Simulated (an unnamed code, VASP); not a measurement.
## Bi2Se3: VASP beside the unnamed code

The input INCAR:

```
SYSTEM = Bi2Se3
ALGO = Normal ; EDIFF = 1E-6
EDIFFG = -0.01 ; ENCUT = 600
GGA = PE ; IBRION = 2
ISIF = 3 ; ISMEAR = 0
LASPH = .TRUE. ; LCHARG = .FALSE.
LREAL = .FALSE. ; LWAVE = .FALSE.
NELM = 60 ; NSW = 100
PREC = Accurate ; SIGMA = 0.1
```

KPOINTS

```
k-points
0
G
  6 6 12
  0 0 0
```

File POSCAR:

```
Bi2Se3
1.0
    7.8786600955      0.0000000000      0.0000000000
   -3.9393300477      6.8231197905      0.0000000000
    0.0000000000      0.0000000000      3.1717783051
Bi Se
2 3
Direct
    0.3333333333      0.6666666667      0.5000000000
    0.6666666667      0.3333333333      0.5000000000
    0.2790882295      0.0000000000      0.5000000000
    0.0000000000      0.2790882295      0.5000000000
    0.7209117705      0.7209117705      0.5000000000
```

Input for the unnamed code:

```yaml
crystal:
  lattice:
    - [7.8786600955, 0.0, 0.0]
    - [-3.9393300477, 6.8231197905, 0.0]
    - [0.0, 0.0, 3.1717783051]
  atoms:
    - { symbol: Bi, position: [0.3333333333, 0.6666666667, 0.5] }
    - { symbol: Bi, position: [0.6666666667, 0.3333333333, 0.5] }
    - { symbol: Se, position: [0.2790882295, 0.0, 0.5] }
    - { symbol: Se, position: [0.0, 0.2790882295, 0.5] }
    - { symbol: Se, position: [0.7209117705, 0.7209117705, 0.5] }
basis:
  ecutwfc: 420
kpoints:
  mp_grid: { grid: [6, 6, 12] }
hamiltonian:
  xc: pbe
scf:
  occupations: { method: gaussian, width: 0.1 }
output:
  forces: true
  stress: true
  eigenvalues: true
relax:
  adjacent_minimum: "off"
  f_tol: 0.01
  max_steps: 80
  cell: { stress_tol: 0.05 }
```

Alike in both runs: task relaxation of cell and atoms; functional PBE; k mesh 6 × 6 × 12; occupations gaussian, width 0.1 eV; no spin polarisation.

|  | VASP | unnamed code |
| --- | --- | --- |
| version | VASP 6.6.1 | unnamed code |
| potentials or method | VASP PAW PBE potentials, release 64 (Bi_d, Se) | scalar-relativistic, plane waves, PAW |
| plane-wave cutoff (eV) | 600 | 420 |
| valence electrons in the cell | 48 | 78 |

```csv
,VASP,unnamed code,unnamed code less VASP
"gap on the k mesh at the Fermi level, each at its own relaxed structure (eV)",none,none,-
relaxed volume (Å³/atom),34.10,34.10,0.000
relaxed length of the cell vector where the two differ most in proportion (Å),3.172,3.172,0.0000
```

A gap of «none» marks a metal or a gap that the smearing closes. VASP's potentials hold 48 valence electrons a cell and the unnamed code's 78, so a difference there can come from the potentials and not from the codes.

Neither program's run includes spin-orbit coupling. Noted on VASP's run: the relaxation stopped at its first step, so nothing moved.

Time and hardware:

- unnamed code: 48 s of wall time on 1 thread of an Intel Xeon Platinum 8488C (Sapphire Rapids), started by `dft run input.yaml --threads 1 --pin off --max-ram 2560MiB --backend cpu --events-out ev --progress --plain --runs-dir out`.

Each run was timed once on a host shared with other jobs, which can slow it. The unnamed code's time covers its whole relaxation, of 2 steps. The unnamed code was a development build. These times show the scale of the cost.
